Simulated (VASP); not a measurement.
# Fe (Fmmm) in VASP: notebook, part 2 of 2

VASP 6.6.1. Earlier steps stand in the parts before.

## Step 3: Single point, PBE, collinear spin, ferromagnetic start

Contents of INCAR:

```
SYSTEM = Fe
PREC = Accurate ; ENCUT = 520
EDIFF = 1E-6 ; ISMEAR = 0
SIGMA = 0.024 ; LREAL = .False.
LASPH = .True. ; NELM = 150
ALGO = Normal ; ISIF = 2
LWAVE = .False. ; LCHARG = .False.
ISPIN = 2 ; MAGMOM = 3
LORBIT = 11 ; LMAXMIX = 4
GGA = PE ; NBANDS = 14
```

Contents of KPOINTS:

```
regular mesh
0
Gamma
  13 13 13
  0 0 0
```

Contents of POSCAR:

```
Fe
1.0
    0.0000000000      1.9417396906      1.9651051623
    1.4984397099      0.0000000000      1.9651051623
    1.4984397099      1.9417396906      0.0000000000
Fe
1
Direct
    0.0000000000      0.0000000000      0.0000000000
```

Potentials or basis: VASP PAW PBE potentials, release 64 (Fe).

On the command line:

```sh
cat potpaw_PBE.64/Fe/POTCAR > POTCAR
mpirun -np 1 vasp_std > vasp.out
```

OUTCAR:

```text
SYSTEM = Fe
   PREC = Accurate
   ENCUT = 520
   EDIFF = 1E-6
   ISMEAR = 0
   LREAL = .False.
   LASPH = .True.
   NELM = 150
   ISIF = 2
   ISPIN = 2
   LORBIT = 11
   GGA = PE

 ion  position               nearest neighbor table
   1  0.000  0.000  0.000-

  LATTYP: Found a face centered orthorhombic cell.
 ALAT       =     2.9968794198
 B/A-ratio  =     1.2958410524
 C/A-ratio  =     1.3114342535

  Lattice vectors:

 A1 = (   0.0000000000,   1.9417396906,   1.9651051623)
 A2 = (   1.4984397099,   0.0000000000,   1.9651051623)
 A3 = (   1.4984397099,   1.9417396906,   0.0000000000)

Analysis of symmetry for initial positions (statically):
=====================================================================
 Subroutine PRICEL returns:
 Original cell was already a primitive cell.

 Routine SETGRP: Setting up the symmetry group for a
 face centered orthorhombic supercell.

 Subroutine GETGRP returns: Found  8 space group operations
 (whereof  8 operations were pure point group operations)
 out of a pool of  8 trial point group operations.

The static configuration has the point symmetry D_2h.

Analysis of symmetry for dynamics (positions and initial velocities):
=====================================================================
 Subroutine PRICEL returns:
 Original cell was already a primitive cell.

 Routine SETGRP: Setting up the symmetry group for a
 face centered orthorhombic supercell.

 Subroutine GETGRP returns: Found  8 space group operations
 (whereof  8 operations were pure point group operations)
 out of a pool of  8 trial point group operations.

The dynamic configuration has the point symmetry D_2h.

Analysis of structural, dynamic, and magnetic symmetry:
=====================================================================
 Subroutine PRICEL returns:
 Original cell was already a primitive cell.

 Routine SETGRP: Setting up the symmetry group for a
 face centered orthorhombic supercell.

 Subroutine GETGRP returns: Found  8 space group operations
 (whereof  8 operations were pure point group operations)
 out of a pool of  8 trial point group operations.

The overall configuration has the point symmetry D_2h.

 Subroutine INISYM returns: Found  8 space group operations
 (whereof  8 operations are pure point group operations),
 and found     1 'primitive' translations

----------------------------------------------------------------------------------------

                                     Primitive cell

  volume of cell :      11.4353

  direct lattice vectors                    reciprocal lattice vectors
     0.000000000  1.941739691  1.965105162    -0.333680426  0.257501045  0.254439309
     1.498439710  0.000000000  1.965105162     0.333680426 -0.257501045  0.254439309
     1.498439710  1.941739691  0.000000000     0.333680426  0.257501045 -0.254439309

  length of vectors
     2.762605894  2.471226388  2.452687218     0.492329947  0.492329947  0.492329947

  position of ions in fractional coordinates (direct lattice)
     0.000000000  0.000000000  0.000000000

  ion indices of the primitive-cell ions
   primitive index   ion index
                 1           1

----------------------------------------------------------------------------------------

 KPOINTS: regular mesh

Automatic generation of k-mesh.
 Grid dimensions read from file:
 generate k-points for:   13   13   13

[... 73 lines left out ...]
   PSTRESS=    0.0 pullay stress
   NELECT =       8.0000    total number of electrons
   NUPDOWN=      -1.0000    fix difference up-down
   EMIN   =  10.00;   EMAX   =-10.00  energy-range for DOS
   EFERMI =   0.00;   METHOD = LEGACY
   ISMEAR =     0;   SIGMA  =   0.02  broadening in eV -4-tet -1-fermi 0-gaus
   EFERMI_NEDOS =   21; number of points for ismear=-14 and -15
   IALGO  =     38    algorithm
   IMIX   =      4    mixing-type and parameters
     AMIX     =   0.40;   BMIX     =  1.00
     AMIX_MAG =   1.60;   BMIX_MAG =  1.00
  volume/ion in A,a.u.               =      11.44        77.17
  Fermi-wavevector in a.u.,A,eV,Ry     =   1.453303  2.746344 28.736719  2.112089
  Thomas-Fermi vector in A             =   2.570585
   LORBIT       =     11    0 simple, 1 ext, 2 COOP (PROOUT), +10 PAW based schemes
   GGA     = PE    functional components
   LHFCALC =     F    Hartree Fock is set to
   AEXX    =    0.0000 exact exchange contribution
   IVDW    =     0    specifies the selected vdW correction
   LEPSILON=     F    determine dielectric tensor
   LRPA    =     F    only Hartree local field effects (RPA)
 spin polarized calculation
 Gauss-broadening in eV      SIGMA  =   0.02
  energy-cutoff  :      520.00
  volume of cell :       11.44
 maximum number of plane-waves:       337
 NGX is ok and might be reduce to    24

 number of electron       8.0000000 magnetization       2.1909751

 Free energy of the ion-electron system (eV)
  ---------------------------------------------------
  ext. energy  EPLUGINS =         0.00000000
  ---------------------------------------------------
  free energy    TOTEN  =        -8.22118437 eV

  energy without entropy =       -8.22078144  energy(sigma->0) =       -8.22098291

 E-fermi :   5.7896     XC(G=0): -13.0783

 val. band max:        5.7891060966   @ k =  -0.3846   0.1538   0.0769
 cond. band min:       5.7911131587   @ k =   0.0000   0.4615   0.4615
 fundamental gap:      0.0020070621
 Fermi energy:         5.7896297081

 spin component 1

 k-point     1 :       0.0000    0.0000    0.0000
  band No.  band energies     occupation
      1      -2.6331      1.00000
      2       3.3364      1.00000
      3       3.4181      1.00000
      4       3.7479      1.00000
      5       4.4397      1.00000
      6       4.8247      1.00000
      7      29.6407      0.00000
      8      31.1190      0.00000
      9      31.3767      0.00000
     10      35.2906      0.00000
     11      36.3653      0.00000
     12      36.6160      0.00000
     13      37.1447      0.00000
     14      37.2387      0.00000
[... 379 lines left out ...]
      3       3.4230      1.00000
      4       4.4640      1.00000
      5       5.1916      1.00000
      6       7.0649      0.00000
      7      15.5258      0.00000
      8      21.3614      0.00000
      9      26.0103      0.00000
     10      31.6692      0.00000
     11      34.9343      0.00000
     12      38.3587      0.00000
     13      44.6985      0.00000
     14      46.3290      0.00000

 [... further k-points ...]

 spin component 2

 k-point     1 :       0.0000    0.0000    0.0000
  band No.  band energies     occupation
      1      -2.4751      1.00000
      2       5.1518      1.00000
      3       5.3144      1.00000
      4       5.8033      0.21073
      5       7.0675      0.00000
      6       7.6782      0.00000
      7      29.3482      0.00000
      8      30.8921      0.00000
      9      31.1907      0.00000
     10      35.6330      0.00000
     11      36.3690      0.00000
     12      37.6597      0.00000
     13      37.7785      0.00000
     14      37.8527      0.00000
[... 379 lines left out ...]
      3       4.7114      1.00000
      4       6.9278      0.00000
      5       7.8412      0.00000
      6       8.8436      0.00000
      7      16.4812      0.00000
      8      21.8897      0.00000
      9      26.5037      0.00000
     10      31.8352      0.00000
     11      35.3061      0.00000
     12      38.8572      0.00000
     13      44.8330      0.00000
     14      46.9267      0.00000

 [... further k-points ...]

------------------------ aborting loop because EDIFF is reached ----------------------------------------

  FORCE on cell =-STRESS in cart. coord.  units (eV):
  Direction    XX          YY          ZZ          XY          YZ          ZX
  --------------------------------------------------------------------------------------
  -------------------------------------------------------------------------------------
  Total       -0.4492297      0.1250371      0.0778423     -0.0000000      0.0000000      0.0000000
  in kB      -62.9408992     17.5187628     10.9063665     -0.0000000      0.0000000      0.0000000
  external PRESSURE =     -11.5052566 kB  Pullay stress =       0.0000000 kB

 VOLUME and BASIS-vectors are now :
 -----------------------------------------------------------------------------
  energy-cutoff  :      520.00
  volume of cell :       11.44
      direct lattice vectors                 reciprocal lattice vectors
     0.000000000  1.941739691  1.965105162    -0.333680426  0.257501045  0.254439309
     1.498439710  0.000000000  1.965105162     0.333680426 -0.257501045  0.254439309
     1.498439710  1.941739691  0.000000000     0.333680426  0.257501045 -0.254439309

 POSITION                                       TOTAL-FORCE (eV/Angst)
 -----------------------------------------------------------------------------------
      0.00000      0.00000      0.00000         0.000000      0.000000      0.000000
 -----------------------------------------------------------------------------------
    total drift:                                0.000000      0.000000     -0.000000

  FREE ENERGIE OF THE ION-ELECTRON SYSTEM (eV)
  ---------------------------------------------------
  free  energy   TOTEN  =        -8.2211843744 eV

  energy  without entropy=       -8.2207814387  energy(sigma->0) =       -8.22098291

 total charge

# of ion       s       p       d       tot
------------------------------------------
    1        0.484   0.535   6.237   7.256

 magnetization (x)

# of ion       s       p       d       tot
------------------------------------------
    1       -0.015  -0.057   2.263   2.191
```

stdout:

```text
POSCAR found type information on POSCAR Fe
 POSCAR found :  1 types and       1 ions
 scaLAPACK will be used
 LDA part: xc-table for (Slater+PW92), standard interpolation
 POSCAR, INCAR and KPOINTS ok, starting setup
 FFT: planning ... GRIDC
 FFT: planning ... GRID_SOFT
 FFT: planning ... GRID
 WAVECAR not read
 entering main loop
```

Wall time 2.4 min (1 thread of Intel Xeon 8259CL, shared host); peak memory 0.2 GiB.

What came out:

```
Free energy                                           : -8.2212 eV
Pressure                                              : -1.2 GPa
Net moment                                            : 2.19 μB per cell
Site moments                                          : Fe +2.19 μB
Valence electrons inside the program's atomic spheres : Fe 7.26
```

Stress tensor (GPa, compression positive):
```
-6.29  0.00  0.00
 0.00  1.75  0.00
 0.00  0.00  1.09
```

Caveat: the stress differs along the axes, from -6 to 2 GPa.
